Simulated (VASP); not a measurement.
Input of a VASP 6.6.1 run:

The input INCAR:

```
SYSTEM = Pd2PtS3
PREC     = Accurate       ! precision mode
ENCUT    = 600            ! plane-wave cutoff, eV
EDIFF    = 1E-7           ! SCF threshold, eV
ISMEAR   = 0              ! smearing method
SIGMA    = 0.1            ! smearing width, eV
LREAL    = .False.        ! projectors in reciprocal space
LASPH    = .True.         ! aspherical terms in the spheres
NELM     = 60             ! most SCF steps
ALGO     = Normal         ! electronic algorithm
ISIF     = 3              ! what is computed and relaxed
LWAVE    = .False.        ! write WAVECAR
LCHARG   = .False.        ! write CHGCAR
GGA      = PE             ! functional
IBRION   = 2              ! ionic algorithm
NSW      = 90             ! ionic steps
EDIFFG   = -0.04          ! ionic threshold
```

KPOINTS

```
regular mesh
0
Gamma
  6 6 4
  0 0 0
```

File POSCAR:

```
Pd2PtS3
1.0
    4.7404919895      0.0000000000      0.0000000000
   -2.3702459948      4.1053864894      0.0000000000
    0.0000000000      0.0000000000      4.8723793012
Pd Pt S
2 1 3
Direct
    0.3333333333      0.6666666667      0.5000000000
    0.6666666667      0.3333333333      0.5000000000
    0.0000000000      0.0000000000      0.5000000000
    0.3333333333      0.6666666667      0.0000000000
    0.6666666667      0.3333333333      0.0000000000
    0.0000000000      0.0000000000      0.0000000000
```

Potentials or basis: VASP PAW PBE potentials, release 64 (Pd, Pt, S).

Run with:

```bash
$ cat potpaw_PBE.64/Pd/POTCAR potpaw_PBE.64/Pt/POTCAR potpaw_PBE.64/S/POTCAR > POTCAR
$ mpirun -np 1 vasp_std > vasp.out
```

(1) Estimate the relaxed volume.

(2) What does it give for the relaxed cell?

(3) Predict the space group after relaxing (to 0.1 Å).

Answers

(1) 16.12 Å³/atom.

(2) a = 4.889 Å, b = 4.889 Å, c = 4.672 Å, α = 90.00°, β = 90.00°, γ = 120.00°.

(3) P6/mmm (No. 191).

Caveat: the highest band is partly filled, so the run has too few bands.

Time and hardware: the PBE cell relaxation behind this (6 atoms in its input) took 3.7 min of wall time on one MPI rank of AMD EPYC 7R13 (Zen 3). The host was shared with other jobs.
